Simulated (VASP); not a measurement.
A run of VASP 6.6.1 is set up as follows.

File INCAR:

```
SYSTEM = SnTe
PREC = Accurate
ENCUT = 600
EDIFF = 1E-8
ISMEAR = -1
SIGMA = 0.05
LREAL = .FALSE.
LASPH = .TRUE.
NELM = 80
ALGO = Normal
ISIF = 3
LWAVE = .FALSE.
LCHARG = .FALSE.
GGA = PE
IBRION = 6
NFREE = 2
POTIM = 0.015
NSW = 1
```

Contents of KPOINTS:

```
regular mesh
0
G
  5 5 5
  0 0 0
```

Contents of POSCAR:

```
SnTe
1.0
    0.0000000000      3.1508500000      3.1508500000
    3.1508500000      0.0000000000      3.1508500000
    3.1508500000      3.1508500000      0.0000000000
Te Sn
1 1
Direct
    0.5000000000      0.5000000000      0.5000000000
    0.0000000000      0.0000000000      0.0000000000
```

Potentials or basis: VASP PAW PBE potentials, release 64 (Te, Sn_d).

Launch:

```bash
$ cat potpaw_PBE.64/Te/POTCAR potpaw_PBE.64/Sn_d/POTCAR > POTCAR
$ mpirun -np 1 vasp_std > vasp.out
```

Predict the elastic constants C11, C12, C44.

142, 3, 16 GPa.

Predict the Voigt bulk modulus.

49 GPa.

What does it give for the most unstable mode?

25i cm⁻¹.

Clamped-ion elastic tensor (GPa):
```
142   3   3   0   0   0
  3 142   3   0   0   0
  3   3 142   0   0   0
  0   0   0  16   0   0
  0   0   0   0  16   0
  0   0   0   0   0  16
```

On the elastic constants: the cell is under a pressure of 2.2 GPa, the mean of the first three numbers on the first "in kB" line of OUTCAR. By convention, VASP's IBRION = 6 tables give the curvature of the energy in logarithmic strain, while the moduli and stability follow from the slopes of stress against strain. In a stressed cell the two differ by the pressure in the nine constants of the upper-left block (C11, C12, …, C33). So 2.2 GPa was added to those nine, and the others, such as C44, are unchanged. That makes C11 142 GPa in place of 140, and the Voigt bulk modulus 49 GPa in place of 47.

Caveat: the cell is under stress, which shifts elastic constants; some modes are imaginary.

Timing: the PBE elastic-constant run behind this (2 atoms in its input) needed 9.5 min of wall time on one MPI rank of Intel Xeon 8259CL. The host was shared with other jobs, which can slow a run.
